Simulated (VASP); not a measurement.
# Be2C (P1) in VASP: notebook

Be2C is run at these levels: PBE+D3(BJ); tasks: single point.

Everything below comes from runs of VASP 6.6.1. Logs are shortened: lines on timing, memory, paths and dates and some standing lists are left out, and cuts for length are marked.

### Step 1. The cell of the first run

The typed cell holds 3 atoms: a = 3.058 Å, b = 3.058 Å, c = 3.058 Å, α = 60.00°, β = 60.00°, γ = 60.00°.

### Step 2. Single point, PBE+D3(BJ)

INCAR

```
SYSTEM = Be2C
  PREC = Accurate
  ENCUT = 520
  EDIFF = 1E-6
  ISMEAR = 0
  SIGMA = 0.1
  LREAL = .False.
  LASPH = .True.
  NELM = 120
  ALGO = Normal
  ISIF = 2
  LWAVE = .False.
  LCHARG = .False.
  GGA = PE
  IVDW = 12
  NBANDS = 11
  GGA_COMPAT = .False.
```

KPOINTS

```
Automatic mesh
0
Gamma
  3 4 1
  0.25 0.25 0.25
```

POSCAR

```
Be2C
1.0
    0.0000000000      2.1622559729      2.1622559729
    2.1622559729      0.0000000000      2.1622559729
    2.1622559729      2.1622559729      0.0000000000
Be C
2 1
Direct
    0.7517615955      0.7445704950      0.7489871783
    0.2447638053      0.2529316634      0.2563480027
    0.0026074619      0.0018739687     -0.0040032263
```

Potentials or basis: VASP PAW PBE potentials, release 64 (Be, C).

The run is started by

```sh
$ cat potpaw_PBE.64/Be/POTCAR potpaw_PBE.64/C/POTCAR > POTCAR
$ mpirun -np 1 vasp_std > vasp.out
```

OUTCAR:

```text
SYSTEM = Be2C
   PREC = Accurate
   ENCUT = 520
   EDIFF = 1E-6
   ISMEAR = 0
   LREAL = .False.
   LASPH = .True.
   NELM = 120
   ISIF = 2
   GGA = PE
   IVDW = 12
 IVDW          = 12

 ion  position               nearest neighbor table
   1  0.752  0.745  0.749-   3 1.85   3 1.87   3 1.88   3 1.89   2 2.13   2 2.16   2 2.16   2 2.16
                             2 2.17   2 2.20
   2  0.245  0.253  0.256-   3 1.85   3 1.87   3 1.88   3 1.89   1 2.13   1 2.16   1 2.16   1 2.16
                             1 2.17   1 2.20
   3  0.003  0.002  0.996-   2 1.85   1 1.85   2 1.87   1 1.87   1 1.88   2 1.88   1 1.89   2 1.89

  LATTYP: Found a face centered cubic cell.
 ALAT       =     4.3245119458

  Lattice vectors:

 A1 = (   0.0000000000,   2.1622559729,   2.1622559729)
 A2 = (   2.1622559729,   0.0000000000,   2.1622559729)
 A3 = (   2.1622559729,   2.1622559729,   0.0000000000)

Analysis of symmetry for initial positions (statically):
=====================================================================
 Subroutine PRICEL returns:
 Original cell was already a primitive cell.

 Routine SETGRP: Setting up the symmetry group for a
 face centered cubic supercell.

 Subroutine GETGRP returns: Found  1 space group operations
 (whereof  1 operations were pure point group operations)
 out of a pool of 48 trial point group operations.

The static configuration has the point symmetry C_1 .

Analysis of symmetry for dynamics (positions and initial velocities):
=====================================================================
 Subroutine PRICEL returns:
 Original cell was already a primitive cell.

 Routine SETGRP: Setting up the symmetry group for a
 face centered cubic supercell.

 Subroutine GETGRP returns: Found  1 space group operations
 (whereof  1 operations were pure point group operations)
 out of a pool of 48 trial point group operations.

The dynamic configuration has the point symmetry C_1 .

 Subroutine INISYM returns: Found  1 space group operations
 (whereof  1 operations are pure point group operations),
 and found     1 'primitive' translations

----------------------------------------------------------------------------------------

                                     Primitive cell

  volume of cell :      20.2186

  direct lattice vectors                    reciprocal lattice vectors
     0.000000000  2.162255973  2.162255973    -0.231239967  0.231239967  0.231239967
     2.162255973  0.000000000  2.162255973     0.231239967 -0.231239967  0.231239967
     2.162255973  2.162255973  0.000000000     0.231239967  0.231239967 -0.231239967

  length of vectors
     3.057891722  3.057891722  3.057891722     0.400519372  0.400519372  0.400519372

  position of ions in fractional coordinates (direct lattice)
     0.751761595  0.744570495  0.748987178
     0.244763805  0.252931663  0.256348003
     0.002607462  0.001873969  0.995996774

  ion indices of the primitive-cell ions
   primitive index   ion index
                 1           1
                 2           2
                 3           3

----------------------------------------------------------------------------------------

 KPOINTS: Automatic mesh

Automatic generation of k-mesh.
 Grid dimensions read from file:
 generate k-points for:    3    4    1

 Generating k-lattice:

  Cartesian coordinates                     Fractional coordinates (reciprocal lattice)
    -0.077079989  0.077079989  0.077079989     0.333333333  0.000000000  0.000000000
     0.057809992 -0.057809992  0.057809992     0.000000000  0.250000000  0.000000000
     0.231239967  0.231239967 -0.231239967     0.000000000  0.000000000  1.000000000

  Length of vectors
     0.133506457  0.100129843  0.400519372

  Shift w.r.t. Gamma in fractional coordinates (k-lattice)
     0.250000000  0.250000000  0.250000000

 -----------------------------------------------------------------------------
|                                                                             |
|           W    W    AA    RRRRR   N    N  II  N    N   GGGG   !!!           |
|           W    W   A  A   R    R  NN   N  II  NN   N  G    G  !!!           |
|           W    W  A    A  R    R  N N  N  II  N N  N  G       !!!           |
|           W WW W  AAAAAA  RRRRR   N  N N  II  N  N N  G  GGG   !            |
|           WW  WW  A    A  R   R   N   NN  II  N   NN  G    G                |
|           W    W  A    A  R    R  N    N  II  N    N   GGGG   !!!           |
|                                                                             |
|     Your reciprocal lattice and k-lattice belong to different lattice       |
|     classes:                                                                |
|                                                                             |
|        The reciprocal lattice is body-centered cubic,                       |
|        whereas your k-lattice is base-centered monoclinic.                  |
|                                                                             |
|     Results are often still useful ...                                      |
|                                                                             |
 -----------------------------------------------------------------------------

 WARNING: IBZKPT: internal override: KBLOWUP is changed to .FALSE.
      ... skipping the blow-up phase ...

 Subroutine IBZKPT returns following result:
 ===========================================

 Found     12 irreducible k-points:

 Following reciprocal coordinates:
            Coordinates               Weight
  0.083333  0.062500  0.250000      1.000000
  0.416667  0.062500  0.250000      1.000000
 -0.250000  0.062500  0.250000      1.000000
  0.083333  0.312500  0.250000      1.000000
  0.416667  0.312500  0.250000      1.000000
 -0.250000  0.312500  0.250000      1.000000
  0.083333 -0.437500  0.250000      1.000000
  0.416667 -0.437500  0.250000      1.000000
 -0.250000 -0.437500  0.250000      1.000000
  0.083333 -0.187500  0.250000      1.000000
  0.416667 -0.187500  0.250000      1.000000
 -0.250000 -0.187500  0.250000      1.000000
   k-points           NKPTS =     12   k-points in BZ     NKDIM =     12   number of bands    NBANDS=     11
   number of dos      NEDOS =    301   number of ions     NIONS =      3
   total plane-waves  NPLWV =  13824
   dimension x,y,z NGX =    24 NGY =   24 NGZ =   24
   dimension x,y,z NGXF=    48 NGYF=   48 NGZF=   48
   ions per type =               2   1
   NGX,Y,Z   is equivalent  to a cutoff of  13.05, 13.05, 13.05 a.u.
   NGXF,Y,Z  is equivalent  to a cutoff of  26.10, 26.10, 26.10 a.u.
 SYSTEM =  Be2C
   PREC   = accura    normal or accurate (medium, high low for compatibility)
   ISTART =      0    job   : 0-new  1-cont  2-samecut
   ICHARG =      2    charge: 1-file 2-atom 10-const
   ISPIN  =      1    spin polarized calculation?
   LNONCOLLINEAR =      F non collinear calculations
   LSORBIT =      F    spin-orbit coupling
   LASPH  =      T    aspherical Exc in radial PAW
   ENCUT  =  520.0 eV  38.22 Ry    6.18 a.u.   5.69  5.69  5.69*2*pi/ulx,y,z
   NELM   =    120;   NELMIN=  2; NELMDL= -5     # of ELM steps
   EDIFF  = 0.1E-05   stopping-criterion for ELM
   LREAL  =      F    real-space projection
   EDIFFG = 0.1E-04   stopping-criterion for IOM
   NSW    =      0    number of steps for IOM
   IBRION =     -1    ionic relax: 0-MD 1-quasi-New 2-CG
   NFREE  =      0    steps in history (QN), initial steepest desc. (CG)
   ISIF   =      2    stress and relaxation
   ISYM   =      2    0-nonsym 1-usesym 2-fastsym
   POTIM  = 0.5000    time-step for ionic-motion
   TEBEG  =    0.0;   TEEND  =   0.0 temperature during run
   PSTRESS=    0.0 pullay stress
   NELECT =       8.0000    total number of electrons
   NUPDOWN=      -1.0000    fix difference up-down
   EMIN   =  10.00;   EMAX   =-10.00  energy-range for DOS
   EFERMI =   0.00;   METHOD = LEGACY
   ISMEAR =     0;   SIGMA  =   0.10  broadening in eV -4-tet -1-fermi 0-gaus
   EFERMI_NEDOS =   21; number of points for ismear=-14 and -15
   IALGO  =     38    algorithm
   IMIX   =      4    mixing-type and parameters
     AMIX     =   0.40;   BMIX     =  1.00
     AMIX_MAG =   1.60;   BMIX_MAG =  1.00
  volume/ion in A,a.u.               =       6.74        45.48
  Fermi-wavevector in a.u.,A,eV,Ry     =   1.201861  2.271189 19.653219  1.444471
  Thomas-Fermi vector in A             =   2.337659
   LORBIT       =      0    0 simple, 1 ext, 2 COOP (PROOUT), +10 PAW based schemes
   GGA     = PE    functional components
   LHFCALC =     F    Hartree Fock is set to
   AEXX    =    0.0000 exact exchange contribution
   IVDW    =    12    specifies the selected vdW correction
   LEPSILON=     F    determine dielectric tensor
   LRPA    =     F    only Hartree local field effects (RPA)
 non-spin polarized calculation
 Gauss-broadening in eV      SIGMA  =   0.10
  energy-cutoff  :      520.00
  volume of cell :       20.22
 maximum number of plane-waves:       549
 NGX is ok and might be reduce to    24
   NGX = 11   NGY = 11   NGZ = 11

 number of electron       8.0000000 magnetization

 Free energy of the ion-electron system (eV)
  ---------------------------------------------------
  ext. energy  EPLUGINS =         0.00000000
  ---------------------------------------------------
  free energy    TOTEN  =       -17.85818162 eV

  energy without entropy =      -17.85818162  energy(sigma->0) =      -17.85818162

 E-fermi :   7.5634     XC(G=0): -11.4639

 val. band max:        7.0921077522   @ k =   0.0833   0.0625   0.2500
 cond. band min:      11.5422138834   @ k =  -0.2500   0.3125   0.2500
 fundamental gap:      4.4501061312
 Fermi energy:         7.5634468249

 k-point     1 :       0.0833    0.0625    0.2500
  band No.  band energies     occupation
      1      -6.6285      2.00000
      2       3.9921      2.00000
      3       5.9371      2.00000
      4       7.0921      2.00000
      5      12.9255      0.00000
      6      13.5788      0.00000
      7      14.0014      0.00000
      8      15.5469      0.00000
      9      17.8184      0.00000
     10      20.4552      0.00000
     11      22.7174      0.00000

 k-point     2 :       0.4167    0.0625    0.2500
  band No.  band energies     occupation
      1      -5.2133      2.00000
      2       1.9093      2.00000
      3       3.9730      2.00000
      4       4.6370      2.00000
      5      11.9433      0.00000
      6      14.1702      0.00000
      7      15.8312      0.00000
      8      17.1826      0.00000
      9      20.5182      0.00000
     10      23.7062      0.00000
     11      25.1720      0.00000

 k-point     3 :      -0.2500    0.0625    0.2500
  band No.  band energies     occupation
      1      -4.8589      2.00000
      2       1.0486      2.00000
      3       3.1163      2.00000
      4       5.3901      2.00000
      5      13.1101      0.00000
      6      14.8744      0.00000
      7      15.9785      0.00000
      8      17.6035      0.00000
      9      18.4507      0.00000
     10      22.5494      0.00000
     11      24.8976      0.00000

 k-point     4 :       0.0833    0.3125    0.2500
  band No.  band energies     occupation
      1      -6.0501      2.00000
      2       3.6258      2.00000
      3       4.5093      2.00000
      4       5.5859      2.00000
      5      12.5100      0.00000
      6      13.0571      0.00000
      7      15.4303      0.00000
      8      16.0926      0.00000
      9      19.3902      0.00000
     10      23.1432      0.00000
     11      24.0978      0.00000
[... 71 lines left out ...]
 k-point    10 :       0.0833   -0.1875    0.2500
  band No.  band energies     occupation
      1      -5.3584      2.00000
      2       1.8288      2.00000
      3       3.4815      2.00000
      4       5.8105      2.00000
      5      13.6407      0.00000
      6      14.4889      0.00000
      7      14.7227      0.00000
      8      17.1990      0.00000
      9      18.1935      0.00000
     10      23.3139      0.00000
     11      24.4175      0.00000

 k-point    11 :       0.4167   -0.1875    0.2500
  band No.  band energies     occupation
      1      -3.7622      2.00000
      2       1.0384      2.00000
      3       2.3951      2.00000
      4       2.6275      2.00000
      5      12.1924      0.00000
      6      15.4373      0.00000
      7      16.5730      0.00000
      8      20.3616      0.00000
      9      20.7064      0.00000
     10      22.2141      0.00000
     11      25.3568      0.00000

 k-point    12 :      -0.2500   -0.1875    0.2500
  band No.  band energies     occupation
      1      -4.5188      2.00000
      2       0.5397      2.00000
      3       3.8192      2.00000
      4       4.2236      2.00000
      5      11.9679      0.00000
      6      15.6956      0.00000
      7      15.8896      0.00000
      8      17.4941      0.00000
      9      20.8889      0.00000
     10      22.7783      0.00000
     11      25.1614      0.00000

------------------------ aborting loop because EDIFF is reached ----------------------------------------

 Edisp (eV)   -0.93951

 E8    (eV) :    -0.3136

  FORCE on cell =-STRESS in cart. coord.  units (eV):
  Direction    XX          YY          ZZ          XY          YZ          ZX
  --------------------------------------------------------------------------------------
  -------------------------------------------------------------------------------------
  Total      -1.24181    -0.89816    -0.95471    -0.20127     0.18053     0.40335
  in kB     -98.40442   -71.17277   -75.65341   -15.94952    14.30578    31.96225
  external pressure =      -81.74 kB  Pullay stress =        0.00 kB

 VOLUME and BASIS-vectors are now :
 -----------------------------------------------------------------------------
  energy-cutoff  :      520.00
  volume of cell :       20.22
      direct lattice vectors                 reciprocal lattice vectors
     0.000000000  2.162255973  2.162255973    -0.231239967  0.231239967  0.231239967
     2.162255973  0.000000000  2.162255973     0.231239967 -0.231239967  0.231239967
     2.162255973  2.162255973  0.000000000     0.231239967  0.231239967 -0.231239967

 POSITION                                       TOTAL-FORCE (eV/Angst)
 -----------------------------------------------------------------------------------
      3.22945      3.24500      3.23545         0.181080     -0.064192      0.086101
      1.10119      1.08353      1.07614        -0.255949     -0.006839      0.137986
      2.15765      2.15924      0.00969         0.074869      0.071031     -0.224087
 -----------------------------------------------------------------------------------
    total drift:                               -0.000042     -0.000044      0.000069

  FREE ENERGIE OF THE ION-ELECTRON SYSTEM (eV)
  ---------------------------------------------------
  free  energy   TOTEN  =       -18.7976953543 eV

  energy  without entropy=      -18.7976953543  energy(sigma->0) =      -18.79769535
```

Wall time 5.2 s (1 thread of Intel Xeon Platinum 8375C at 2.90GHz (Ice Lake), shared host); peak memory 0.14 GiB.

Results:

```yaml
Free_energy: -18.7977 eV
Pressure: -8.2 GPa
Largest_force: 0.291 eV/Å
Band_gap_on_the_k_mesh: 4.45 eV, indirect (least direct gap 5.83 eV)
Dispersion_energy_per_atom: -0.313 eV
```

Forces on the atoms (eV/Å):
```
Be   0.181 -0.064  0.086
Be  -0.256 -0.007  0.138
C    0.075  0.071 -0.224
```

Levels at points of the mesh, in eV from the valence-band top:
| k point | band 1 | band 2 | band 3 | band 4 | band 5 | band 6 | band 7 | band 8 |
| --- | --- | --- | --- | --- | --- | --- | --- | --- |
| (0.08, 0.06, 0.25) | -13.72 | -3.10 | -1.16 | 0.00 | 5.83 | 6.49 | 6.91 | 8.45 |

Caveat: the k points lie up to 2.52 Å⁻¹ apart. Expect the measured gap to be larger: semilocal functionals such as PBE lack the derivative discontinuity.

### Step 3. Single point, PBE+D3(BJ)

INCAR

```
ALGO = Normal ; EDIFF = 1E-6
ENCUT = 520 ; GGA = PE
GGA_COMPAT = F ; ISIF = 2
ISMEAR = 0 ; IVDW = 12
LASPH = T ; LCHARG = T
LELF = T ; LREAL = F
LVHAR = T ; LWAVE = F
NBANDS = 11 ; NELM = 120
PREC = Accurate ; SIGMA = 0.1
```

KPOINTS is that of step 2.

POSCAR

```
Be2C
1.0
    0.0000000000      2.1622559729      2.1622559729
    2.1622559729      0.0000000000      2.1622559729
    2.1622559729      2.1622559729      0.0000000000
Be C
2 1
Direct
    0.7529023022      0.7404255186      0.7480925109
    0.2410285861      0.2554376110      0.2611381386
    0.0045535774      0.0031041653     -0.0069260995
```

Potentials or basis: VASP PAW PBE potentials, release 64 (Be, C).

The run is started by

```sh
$ cat potpaw_PBE.64/Be/POTCAR potpaw_PBE.64/C/POTCAR > POTCAR
$ mpirun -np 1 vasp_std > vasp.out
```

It took 5.8 s on 1 thread of Intel Xeon Platinum 8375C at 2.90GHz (Ice Lake), shared host; peak memory 0.14 GiB.

It converged, with:

```yaml
Free_energy: -18.7846 eV
Pressure: -8.0 GPa
Largest_force: 0.538 eV/Å
Band_gap_on_the_k_mesh: 4.43 eV, indirect (least direct gap 5.88 eV)
Dispersion_energy_per_atom: -0.313 eV
```

Forces in eV/Å, atoms in the order of the input:
```
Be   0.368 -0.090  0.202
Be  -0.502 -0.049  0.188
C    0.134  0.138 -0.390
```

Stress tensor (GPa, compression positive):
```
-9.23 -1.54  3.24
-1.54 -7.08  1.77
 3.24  1.77 -7.57
```

Levels at points of the mesh, in eV from the valence-band top:
```
           k point  band 1  band 2  band 3  band 4  band 5  band 6  band 7  band 8  band 9
(0.08, 0.06, 0.25)  -13.70   -3.11   -1.11    0.00    5.88    6.54    6.92    8.47   10.72
```

Caveat: the k points lie up to 2.52 Å⁻¹ apart. A k mesh can miss the band edges.

(Continued in part 2 of 2.)
